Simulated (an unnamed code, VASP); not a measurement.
# One calculation of SnO2, two programs

Contents of INCAR:

```
SYSTEM = SnO2
ALGO = Normal ; EDIFF = 1E-7
ENCUT = 520 ; GGA = PE
ISIF = 2 ; ISMEAR = 0
IVDW = 12 ; LASPH = .True.
LCHARG = .True. ; LELF = .True.
LREAL = .False. ; LVHAR = .True.
LWAVE = .False. ; NBANDS = 35
NELM = 80 ; PREC = Accurate
SIGMA = 0.05
```

KPOINTS

```
k-points
0
Gamma
  12 12 4
  0 0 0
```

Contents of POSCAR:

```
SnO2
1.0
    3.1310085445      0.0000000000      0.0000000000
   -1.5655042722      2.7115329390      0.0000000000
    0.0000000000      0.0000000000     10.0782601327
Sn O
2 4
Direct
   -0.0649822401      0.0000000000      0.5000000000
    0.0649822401      0.0000000000      0.0000000000
    0.6008675808      0.3333333333      0.4018520904
    0.7324657525      0.3333333333      0.0981479096
    0.2675342475      0.6666666667      0.5981479096
    0.3991324192      0.6666666667      0.9018520904
```

Input for the unnamed code:

```yaml
crystal:
  lattice:
    - [3.1310085445, 0.0, 0.0]
    - [-1.5655042722, 2.711532939, 0.0]
    - [0.0, 0.0, 10.0782601327]
  atoms:
    - { symbol: Sn, position: [-0.0649822401, 0.0, 0.5] }
    - { symbol: Sn, position: [0.0649822401, 0.0, 0.0] }
    - { symbol: O, position: [0.6008675808, 0.3333333333, 0.4018520904] }
    - { symbol: O, position: [0.7324657525, 0.3333333333, 0.0981479096] }
    - { symbol: O, position: [0.2675342475, 0.6666666667, 0.5981479096] }
    - { symbol: O, position: [0.3991324192, 0.6666666667, 0.9018520904] }
basis:
  ecutwfc: 520.0
kpoints:
  mp_grid: { grid: [12, 12, 4] }
hamiltonian:
  xc: pbe
  pseudopotentials: { kind: paw, paw: { folder: soft_1 } }
  dispersion: d3bj
scf:
  occupations: { method: gaussian, width: 0.05 }
output:
  forces: true
  stress: true
  eigenvalues: true
```

Change from the starting cell: mode 1 frozen in at -0.211 Å, equal normal strain along x, y and z -0.0250.

Alike in both runs: task single point; functional PBE; dispersion D3(BJ); k mesh 12 × 12 × 4; occupations gaussian, width 0.05 eV; no spin polarisation.

```csv
,VASP,unnamed code
version,VASP 6.6.1,unnamed code
potentials or method,"VASP PAW PBE potentials, release 64 (Sn_d, O)","scalar-relativistic, plane waves, PAW"
plane-wave cutoff (eV),520,520
valence electrons in the cell,52,52
```

|  | VASP | unnamed code | unnamed code less VASP |
| --- | --- | --- | --- |
| gap on the k mesh at the Fermi level (eV) | 2.58 | 2.60 | +0.022 |
| least direct gap on the mesh (eV) | 3.06 | 3.07 | +0.012 |
| pressure (GPa) | 13.1 | 12.3 | -0.77 |
| traceless stress, the component that is largest in VASP (GPa) | -5.60 | -5.16 | +0.442 |
| rms of the force components (eV/Å) | 0.484 | 0.450 | -0.0334 |

Atom by atom the forces differ by 0.033 eV/Å (rms over components).

Cost of the runs:

|  | unnamed code | VASP |
| --- | --- | --- |
| wall time | 40 s | not given |
| run on | 2 threads | 1 core |
| processor | Arm Neoverse N1 | Intel Xeon Platinum 8488C (Sapphire Rapids) |
| launch command | `dft run input.yaml --threads 2 --pin off --max-ram 4096MiB --backend cpu --events-out ev --progress --plain --runs-dir out` | `mpirun -np 1 vasp_std > vasp.out` |

Each run was timed once on a host shared with other jobs, which can slow it. A time includes anything else that the run computed. The unnamed code was a development build. These times show the scale of the cost.
